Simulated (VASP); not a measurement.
Set up this calculation in VASP 6.6.1, as the native input.

| Quantity | Value |
| --- | --- |
| Task | single point |
| Functional | LDA |
| Potentials or basis | VASP PAW LDA potentials, release 64 (In_d, P) |
| Cutoff | 520 eV |
| k mesh | 4 × 4 × 4 |
| Occupations | gaussian, width 0.01 eV |
| Spin | no spin polarisation |
| Dipole correction | no |
| Further INCAR settings | ALGO = Normal; EDIFF = 1e-07; NBANDS = 16 |

The structure of InP lies in POSCAR:

```
InP
1.0
    0.0080864774      3.0703855664      2.9432182212
    2.9059605252      0.0867948578      2.8645098408
    2.9306592229      3.0163758838      0.0620961601
In P
1 1
Direct
    0.9929800000      0.0345700000      0.9994200000
    0.2163400000      0.2740300000      0.2830000000
```

The input as run:

INCAR

```
  ALGO = Normal
  EDIFF = 1E-7
  ENCUT = 520
  ISIF = 2
  ISMEAR = 0
  LASPH = T
  LCHARG = F
  LREAL = F
  LWAVE = F
  NBANDS = 16
  NELM = 100
  PREC = Accurate
  SIGMA = 0.01
```

KPOINTS

```
k-points
0
Gamma
  4 4 4
```

Potentials or basis: VASP PAW LDA potentials, release 64 (In_d, P).

Launch:

```sh
$ cat potpaw_LDA.64/In_d/POTCAR potpaw_LDA.64/P/POTCAR > POTCAR
$ mpirun -np 1 vasp_std > vasp.out
```

Results of the run:

The pressure is 0.0 GPa, the largest force is 1.299 eV/Å and the band gap on the k mesh is 0.37 eV.

Caveat: the k points lie up to 0.47 Å⁻¹ apart; spin-orbit coupling is left out, which moves the levels of the heavy elements; forces of over 1 eV/Å act on the atoms, so gaps and moduli don't describe the material at rest.

Wall time 33 s on 1 thread of Intel Xeon 8259CL, on a shared host, peak memory 0.17 GiB.
